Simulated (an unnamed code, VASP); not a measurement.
Two plane-wave programs on Be3Ru

```
Be Ru
1.0
    -1.58255    1.58255    3.74865
     1.58255   -1.58255    3.74865
     1.58255    1.58255   -3.74865
Be Ru
3 1
Direct
  0.75000 0.28159 0.53159
  0.25000 0.75000 0.50000
  0.50000 0.50000 0.00000
  0.00000 0.00000 0.00000
```

Alike in both runs: task single point; functional LDA; k mesh 11 × 11 × 11; occupations fermi-dirac, width 0.05 eV; no spin polarisation.

|  | VASP | unnamed code |
| --- | --- | --- |
| version | VASP 6.6.1 | unnamed code |
| potentials or method | VASP PAW LDA potentials, release 64 (Be, Ru_pv), cutoff 520 eV | plane waves, PAW |
| valence electrons in the cell | 20 | 22 |

|  | VASP | unnamed code | unnamed code less VASP |
| --- | --- | --- | --- |
| rms of the force components (eV/Å) | 0.255 | 0.254 | -0.0009 |

LDA's correlation is that of Perdew and Zunger in VASP and of Perdew and Wang (1992) in the unnamed code. Atom by atom the forces differ by 0.001 eV/Å (rms over components). VASP's potentials hold 20 valence electrons a cell and the unnamed code's 22, so a difference there can come from the potentials and not from the codes.
